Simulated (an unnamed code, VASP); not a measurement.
# Sb: VASP beside the unnamed code

```
Sb
1.0
     2.14560    1.23876    3.65874
    -2.14560    1.23876    3.65874
     0.00000   -2.47753    3.65874
Sb
2
Direct
  0.23594 0.23594 0.23594
  0.76406 0.76406 0.76406
```

Alike in both runs: task single point; functional LDA; k mesh 3 × 3 × 3; occupations fermi-dirac, width 0.1 eV; no spin polarisation.

|  | VASP | unnamed code |
| --- | --- | --- |
| version | VASP 6.6.1 | unnamed code |
| potentials or method | VASP PAW LDA potentials, release 64 (Sb), cutoff 520 eV | plane waves (420 eV) with PAW, scalar-relativistic |
| valence electrons in the cell | 10 | 30 |

|  | VASP | unnamed code | unnamed code less VASP |
| --- | --- | --- | --- |
| pressure (GPa) | 1.4 | 1.0 | -0.33 |
| traceless stress, the component that is largest in VASP (GPa) | -0.90 | -0.86 | +0.040 |

LDA's correlation is that of Perdew and Zunger in VASP and of Perdew and Wang (1992) in the unnamed code. VASP's potentials hold 10 valence electrons a cell and the unnamed code's 30, so a difference there can come from the potentials and not from the codes.

The k mesh is coarse, so the values compare programs but aren't converged. Spin-orbit coupling is off throughout.

How long it took:

|  | VASP | unnamed code |
| --- | --- | --- |
| wall time | not given | 0.8 s |
| run on | 1 core | 2 threads |
| processor | AMD EPYC 7R13 | Intel Xeon Platinum 8259CL (Skylake/Cascade Lake) |
| launch command | `mpirun -np 1 vasp_std > vasp.out` | `dft run input.yaml --threads 2 --pin off --max-ram 5120MiB --backend cpu --events-out ev --progress --plain --runs-dir out` |

Each run was timed once on a shared host, so it is rough. A time includes anything else that the run computed. The unnamed code was a development build. These times show the scale of the cost.
